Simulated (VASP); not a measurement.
Runs of VASP 6.6.1 on AlCu (rocksalt type). The structure is that of space group Fm-3m (No. 225), or close to it. The cells are those of the table. 

```csv
cell,gap on the mesh (eV),pressure (GPa)
"a = 3.497 Å, angles 60.0°, 2 atoms",none,5.8
"a = 3.314 Å, angles 60.0°, 2 atoms",none,29.4
"a = 3.200 Å, angles 60.0°, 2 atoms",none,54.6
"a = 3.570 Å, angles 60.0°, 2 atoms",none,(b)
"a = 3.077 Å, angles 60.0°, 2 atoms",none,(a)
```

Alike in all rows: task single point; level PBE; potentials or basis VASP PAW PBE potentials, release 64 (Cu, Al); no spin polarisation; k mesh 13 × 13 × 13; cutoff (eV) 600; smearing fermi-dirac 0.1 eV.

**Question.** Fill in the values left out.

**Answer.** (a) 95.4; (b) 0.3.

Caveats: the cell stands under pressure (at least some runs).

A gap of «none» marks levels without a gap at the run's occupations.

Time and hardware: 5 timed runs behind this (PBE single point; inputs of 2 atoms) needed 21 to 84 s of wall time each (median 25 s), on one MPI rank of Intel Xeon 8481C. Launch command: `mpirun -np 1 vasp_std > vasp.out`. The hosts were shared with other jobs, which can slow a run.
